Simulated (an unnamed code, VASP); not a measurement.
**Fe in VASP and in the unnamed code**

```xyz
2
Lattice="2.4342 0.0000 0.0000 -1.2171 2.1080 0.0000 0.0000 0.0000 3.8419" Properties=species:S:1:pos:R:3 pbc="T T T"
Fe    1.2171    0.7027    2.8815
Fe    0.0000    1.4054    0.9605
```

Alike in both runs: task single point; functional PBE; k mesh 10 × 10 × 6; occupations fermi-dirac, width 0.05 eV; collinear spin; fixed moment 6 μB.

|  | VASP | unnamed code |
| --- | --- | --- |
| version | VASP 6.6.1 | unnamed code |
| potentials or method | VASP PAW PBE potentials, release 64 (Fe_sv) | unnamed-code PAW |
| plane-wave cutoff (eV) | 690 | 420 |
| valence electrons in the cell | 32 | 32 |

The unnamed code gave:

| Item | Value |
| --- | --- |
| net moment per atom (μB) | 3.00 |
| size of the moment on the site where the two differ most (μB) | 2.89 |

Q: Which values does VASP return?

A: net moment per atom (μB): 3.00; size of the moment on the site where the two differ most (μB): 2.81.

Site moments also hang on the region over which each program counts them.

Run times:

|  | VASP | unnamed code |
| --- | --- | --- |
| wall time | not given | 2 s |
| run on | 1 core | 2 threads |
| processor | Intel Xeon Platinum 8259CL (Skylake/Cascade Lake) | Arm Neoverse V2 |
| launch command | `mpirun -np 1 vasp_std > vasp.out` | `dft run input.yaml --threads 2 --pin off --max-ram 5632MiB --backend cpu --events-out ev --progress --plain --runs-dir out` |

Each time is that of a single run on a shared host, so it is rough. A run may also have computed things that aren't shown. The unnamed code was a development build.
